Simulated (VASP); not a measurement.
Input of a VASP 6.6.1 run:

Contents of INCAR:

```
ALGO     = Normal         # electronic algorithm
EDIFF    = 1E-6           # SCF threshold, eV
ENCUT    = 500            # plane-wave cutoff, eV
GGA_COMPAT= False        
ISIF     = 2              # what is computed and relaxed
ISMEAR   = -1             # smearing method
ISPIN    = 2              # spin polarisation
LASPH    = True           # aspherical terms in the spheres
LCHARG   = False          # write CHGCAR
LMAXMIX  = 6              # l up to which the mixer works
LORBIT   = 11             # projections on sites
LREAL    = False          # projectors in reciprocal space
LWAVE    = False          # write WAVECAR
MAGMOM   = 1              # initial moments
NBANDS   = 16             # bands
NELM     = 200            # most SCF steps
PREC     = Accurate       # precision mode
SIGMA    = 0.05           # smearing width, eV
```

KPOINTS

```
k-points
0
Gamma
  12 12 12
```

The input POSCAR:

```
Ce
1.0
    0.0000000000      2.2611878689      2.2611878689
    2.2611878689      0.0000000000      2.2611878689
    2.2611878689      2.2611878689      0.0000000000
Ce
1
Direct
    0.0000000000      0.0000000000      0.0000000000
```

Potentials or basis: VASP PAW LDA potentials, release 64 (Ce).

Run with:

```console
$ cat potpaw_LDA.64/Ce/POTCAR > POTCAR
$ mpirun -np 1 vasp_std > vasp.out
```

Question: What does it give for the pressure?

Answer: -0.6 GPa.

Question: Estimate the net moment.

Answer: 0.00 μB per cell.

Caveat: the magnetic or orbital state may not be the lowest; the moments typed at the start vanished in this run. The state reached can hang on the start; a lower one may exist.

The LDA single point behind this took 34 s (wall time) on one MPI rank of Intel Xeon 8481C. The host was shared with other jobs, which can slow a run.
